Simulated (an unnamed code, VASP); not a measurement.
## Mg2Sn in VASP and in the unnamed code

```xyz
6
Lattice="4.8201 0.0000 0.0000 -2.4100 4.1743 0.0000 0.0000 0.0000 19.9034" Properties=species:S:1:pos:R:3 pbc="T T T"
Mg    4.8201    0.0000    7.3132
Mg    0.0000    2.7829    9.0582
Mg    2.4100    1.3914   10.8453
Mg    4.8201    0.0000   12.5902
Sn    2.4100    1.3914    7.8665
Sn    0.0000    2.7829   12.0369
```

Alike in both runs: functional PBE; k mesh 6 × 6 × 1; occupations gaussian, width 0.03 eV; no spin polarisation.

The unnamed code relaxed the structure, and its values are those at the end. VASP's run is a single point on that final structure, the one shown.

|  | VASP | unnamed code |
| --- | --- | --- |
| version | VASP 6.6.1 | unnamed code |
| potentials or method | VASP PAW PBE potentials, release 64 (Mg, Sn_d) | scalar-relativistic, plane waves, PAW |
| plane-wave cutoff (eV) | 520 | 420 |
| valence electrons in the cell | 36 | 68 |

|  | VASP | unnamed code | unnamed code less VASP |
| --- | --- | --- | --- |
| gap on the k mesh at the Fermi level (eV) | 0.43 | 0.43 | +0.002 |
| least direct gap on the mesh (eV) | 1.08 | 1.08 | +0.006 |
| rms of the force components (eV/Å) | 0.003 | 0.001 | -0.0023 |

VASP's potentials hold 36 valence electrons a cell and the unnamed code's 68, so a difference there can come from the potentials and not from the codes. The unnamed code's warnings: structure snapped to symmetry, xc potential rough in thin density.

How long it took:

|  | VASP | unnamed code |
| --- | --- | --- |
| wall time | not given | 21 s |
| run on | 1 core | 4 threads |
| processor | Intel Xeon 8481C | Arm Neoverse V1 |
| launch command | `mpirun -np 1 vasp_std > vasp.out` | `dft run input.yaml --threads 4 --pin off --max-ram 12288MiB --backend cpu --events-out ev --progress --plain --runs-dir out` |

Each run was timed once on a shared host, so it is rough. The unnamed code's time covers its whole relaxation, of 5 steps. The unnamed code was a development build.
